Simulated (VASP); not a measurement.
# TaAs (I4_1md) in VASP: electric field gradients with LDA

Aim: the electric field gradients of TaAs with LDA.

Program: VASP 6.6.1. These are calculated values, not measurements. Logs are shortened: lines on timing, memory, paths and dates and some standing lists are left out, and cuts for length are marked.

## 1. The cell of the first run

It takes space group I4_1md (No. 109, tetragonal). Conventional cell: a = 3.405 Å, b = 3.405 Å, c = 11.511 Å, α = 90.00°, β = 90.00°, γ = 90.00°. Within 3.5 Å of Ta (site symmetry 2mm) lie 6 As at 2.58 to 2.59 Å and 8 Ta at 3.34 to 3.40 Å. Within 3.5 Å of As (site symmetry 2mm) lie 6 Ta at 2.58 to 2.59 Å and 8 As at 3.34 to 3.40 Å.

## 2. Electric field gradients, LDA

Contents of INCAR:

```
  PREC = Accurate
  ENCUT = 520
  EDIFF = 1E-8
  ISMEAR = 0
  SIGMA = 0.05
  LREAL = F
  LASPH = T
  NELM = 60
  ALGO = Normal
  ISIF = 2
  LWAVE = F
  LCHARG = F
  LEFG = T
  NBANDS = 24
```

Contents of KPOINTS:

```
regular mesh
0
Gamma
  16 16 16
```

Contents of POSCAR:

```
TaAs
1.0
   -1.7024917476      1.7024917476      5.7554287865
    1.7024917476     -1.7024917476      5.7554287865
    1.7024917476      1.7024917476     -5.7554287865
Ta As
2 2
Direct
    0.5002991926      1.0002991926      0.5000000000
    0.7502991926      0.7502991926      0.0000000000
    0.0823002274      0.5823002274      0.5000000000
    0.3323002274      0.3323002274      0.0000000000
```

Potentials or basis: VASP PAW LDA potentials, release 64 (Ta_pv, As).

Launch:

```sh
$ cat potpaw_LDA.64/Ta_pv/POTCAR potpaw_LDA.64/As/POTCAR > POTCAR
$ mpirun -np 1 vasp_std > vasp.out
```

OUTCAR:

```text
PREC = Accurate
   ENCUT = 520
   EDIFF = 1E-8
   ISMEAR = 0
   LREAL = F
   LASPH = T
   NELM = 60
   ISIF = 2

 ion  position               nearest neighbor table
   1  0.500  0.000  0.500-   4 2.58   4 2.58   3 2.59   3 2.59   3 2.59   3 2.59   2 3.34   2 3.34
                             2 3.34   2 3.34
   2  0.750  0.750  0.000-   3 2.58   3 2.58   4 2.59   4 2.59   4 2.59   4 2.59   1 3.34   1 3.34
                             1 3.34   1 3.34
   3  0.082  0.582  0.500-   2 2.58   2 2.58   1 2.59   1 2.59   1 2.59   1 2.59
   4  0.332  0.332  0.000-   1 2.58   1 2.58   2 2.59   2 2.59   2 2.59   2 2.59

  LATTYP: Found a body centered tetragonal cell.
 ALAT       =     3.4049834952
 C/A-ratio  =     3.3805912978

  Lattice vectors:

 A1 = (  -1.7024917476,   1.7024917476,   5.7554287865)
 A2 = (   1.7024917476,  -1.7024917476,   5.7554287865)
 A3 = (   1.7024917476,   1.7024917476,  -5.7554287865)

Analysis of symmetry for initial positions (statically):
=====================================================================
 Subroutine PRICEL returns:
 Original cell was already a primitive cell.

 Routine SETGRP: Setting up the symmetry group for a
 body centered tetragonal supercell.

 Subroutine GETGRP returns: Found  8 space group operations
 (whereof  4 operations were pure point group operations)
 out of a pool of 16 trial point group operations.

The static configuration has the point symmetry C_2v.
 The point group associated with its full space group is C_4v.

Analysis of symmetry for dynamics (positions and initial velocities):
=====================================================================
 Subroutine PRICEL returns:
 Original cell was already a primitive cell.

 Routine SETGRP: Setting up the symmetry group for a
 body centered tetragonal supercell.

 Subroutine GETGRP returns: Found  8 space group operations
 (whereof  4 operations were pure point group operations)
 out of a pool of 16 trial point group operations.

The dynamic configuration has the point symmetry C_2v.
 The point group associated with its full space group is C_4v.

 Subroutine INISYM returns: Found  8 space group operations
 (whereof  4 operations are pure point group operations),
 and found     1 'primitive' translations

[... 145 lines left out ...]

 E-fermi :   7.3460     XC(G=0): -12.2600

 val. band max:        7.3400714823   @ k =  -0.1875   0.3125   0.1875
 cond. band min:       7.3487478633   @ k =  -0.1250  -0.4375   0.1250
 fundamental gap:      0.0086763809
 Fermi energy:         7.3459720204

 k-point     1 :       0.0000    0.0000    0.0000
  band No.  band energies     occupation
      1     -27.3615      2.00000
      2     -27.2947      2.00000
      3     -27.2947      2.00000
      4     -27.1274      2.00000
      5     -27.1274      2.00000
      6     -27.0671      2.00000
[... 637 lines left out ...]
     23      11.4731      0.00000
     24      11.6021      0.00000

 [... further k-points ...]

------------------------ aborting loop because EDIFF is reached ----------------------------------------

  FORCE on cell =-STRESS in cart. coord.  units (eV):
  Direction    XX          YY          ZZ          XY          YZ          ZX
  --------------------------------------------------------------------------------------
  -------------------------------------------------------------------------------------
  Total        0.5132380      0.5132380      0.4275317      0.0000000      0.0000000      0.0000000
  in kB       12.3231492     12.3231492     10.2652900      0.0000000      0.0000000      0.0000000
  external PRESSURE =      11.6371961 kB  Pullay stress =       0.0000000 kB

 VOLUME and BASIS-vectors are now :
 -----------------------------------------------------------------------------
  energy-cutoff  :      520.00
  volume of cell :       66.73
      direct lattice vectors                 reciprocal lattice vectors
    -1.702491748  1.702491748  5.755428786     0.000000000  0.293687180  0.086874500
     1.702491748 -1.702491748  5.755428786     0.293687180  0.000000000  0.086874500
     1.702491748  1.702491748 -5.755428786     0.293687180  0.293687180  0.000000000

 POSITION                                       TOTAL-FORCE (eV/Angst)
 -----------------------------------------------------------------------------------
      0.00000      1.70249      0.00344        -0.000000      0.000000      0.008092
      0.00000      0.00000      8.63659         0.000000     -0.000000      0.008092
      1.70249      0.00000      0.94735        -0.000000     -0.000000     -0.008092
      0.00000      0.00000      3.82506         0.000000      0.000000     -0.008092
 -----------------------------------------------------------------------------------
    total drift:                               -0.000000     -0.000000      0.000271

  FREE ENERGIE OF THE ION-ELECTRON SYSTEM (eV)
  ---------------------------------------------------
  free  energy   TOTEN  =       -38.9541542902 eV

  energy  without entropy=      -38.9536992516  energy(sigma->0) =      -38.95392677

 Electric field gradients (V/A^2)
---------------------------------------------------------------------
 ion       V_xx      V_yy      V_zz      V_xy      V_xz      V_yz
---------------------------------------------------------------------
   1      13.867   -21.771     7.904    -0.000     0.000     0.000
   2     -21.771    13.867     7.904    -0.000     0.000     0.000
   3      -6.697   -17.190    23.887     0.000     0.000     0.000
   4     -17.190    -6.697    23.887     0.000     0.000     0.000
---------------------------------------------------------------------

 Electric field gradients after diagonalization (V/A^2)
 (convention: |V_zz| > |V_xx| > |V_yy|)
----------------------------------------------------------------------
 ion       V_xx      V_yy      V_zz     asymmetry (V_yy - V_xx)/ V_zz
----------------------------------------------------------------------
   1      13.867     7.904   -21.771       0.274
   2      13.867     7.904   -21.771       0.274
   3     -17.190    -6.697    23.887       0.439
   4     -17.190    -6.697    23.887       0.439
----------------------------------------------------------------------

           NMR quadrupolar parameters

 Cq : quadrupolar parameter    Cq=e*Q*V_zz/h
 eta: asymmetry parameters     (V_yy - V_xx)/ V_zz
 Q  : nuclear electric quadrupole moment in mb (millibarn)
----------------------------------------------------------------------
 ion       Cq(MHz)       eta       Q (mb)
----------------------------------------------------------------------
   1      -0.053       0.274       1.000
   2      -0.053       0.274       1.000
   3       0.058       0.439       1.000
   4       0.058       0.439       1.000
----------------------------------------------------------------------
```

It took 18 min on 1 thread of Intel Xeon Platinum 8488C (Sapphire Rapids), shared host; peak memory 0.65 GiB.

What came out:

```
Free energy                             : -38.9542 eV
Pressure                                : 1.2 GPa
Largest force                           : 0.008 eV/Å
Band gap on the k mesh                  : zero (bands 16 and 17 overlap by 0.05 eV)
Largest electric field gradient by atom : Ta -21.8; As +23.9 V/Å²
```

Forces in eV/Å, atoms in the order of the input:
```
Ta   0.000  0.000  0.008
Ta   0.000  0.000  0.008
As   0.000  0.000 -0.008
As   0.000  0.000 -0.008
```

Stress tensor (GPa, compression positive):
```
1.23 0.00 0.00
0.00 1.23 0.00
0.00 0.00 1.03
```

Levels at points of the mesh, in eV from the Fermi level:
```
           k point  band 14  band 15  band 16  band 17  band 18  band 19
(0.00, 0.00, 0.00)    -2.01    -1.65    -1.65     0.92     1.63     2.49
(0.50, 0.00, 0.00)    -2.28    -1.63    -0.21     0.11     1.44     2.39
(0.50, 0.50, 0.00)    -3.20    -1.09    -1.09     2.92     2.92     3.23
(0.50, 0.50, 0.50)    -2.94    -0.86    -0.86     1.25     1.25     2.42
```

Electric field gradients, principal values (V/Å²):
```csv
atom,least,middle,greatest (by size)
1 Ta,7.904,13.867,-21.771
2 Ta,7.904,13.867,-21.771
3 As,-6.697,-17.190,23.887
4 As,-6.697,-17.190,23.887
```

Caveat: without QUAD_EFG the Cq values of the log hold for a quadrupole moment of 1 mb, not for the nuclei; spin-orbit coupling is left out, which moves the levels of the heavy elements.
